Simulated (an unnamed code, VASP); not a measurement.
# SiO2 in VASP and in the unnamed code

```xyz
6
Lattice="4.2359 0.0000 0.0000 0.0000 4.2359 0.0000 0.0000 0.0000 2.6897" Properties=species:S:1:pos:R:3 pbc="T T T"
Si    0.0000    0.0000    0.0000
Si    2.1179    2.1179    1.3449
O     1.3004    1.3004    0.0000
O     2.9355    2.9355    0.0000
O     0.8176    3.4183    1.3449
O     3.4183    0.8176    1.3449
```

Alike in both runs: task single point; functional PBE; k mesh 6 × 6 × 8; occupations gaussian, width 0.02 eV; no spin polarisation.

|  | VASP | unnamed code |
| --- | --- | --- |
| version | VASP 6.6.1 | unnamed code |
| potentials or method | VASP PAW PBE potentials, release 64 (Si, O) | scalar-relativistic, plane waves, PAW |
| plane-wave cutoff (eV) | 600 | 600 |
| valence electrons in the cell | 32 | 32 |

VASP gave:

```
gap on the k mesh at the Fermi level (eV)                     : 5.03
least direct gap on the mesh (eV)                             : 5.03
pressure (GPa)                                                : -0.1
traceless stress, the component that is largest in VASP (GPa) : 0.48
rms of the force components (eV/Å)                            : 0.010
```

Q: What did the unnamed code give for the same quantities?

A: gap on the k mesh at the Fermi level (eV): 5.05; least direct gap on the mesh (eV): 5.05; pressure (GPa): 0.0; traceless stress, the component that is largest in VASP (GPa): 0.00; rms of the force components (eV/Å): 0.000.

Atom by atom the forces differ by 0.010 eV/Å (rms over components). The functional is the same, so the differences come from potentials, cutoffs and numerics.

Run times:

|  | VASP | unnamed code |
| --- | --- | --- |
| wall time | not given | 2.9 s |
| run on | 1 core | 4 threads |
| processor | Intel Xeon 8259CL | Intel Xeon Platinum 8259CL (Skylake/Cascade Lake) |
| launch command | `mpirun -np 1 vasp_std > vasp.out` | `dft run input.yaml --threads 4 --pin off --max-ram 11264MiB --backend cpu --events-out ev --progress --plain --runs-dir out` |

Each time is that of a single run on a host shared with other jobs, which can slow it. A time includes anything else that the run computed. The unnamed code was a development build.
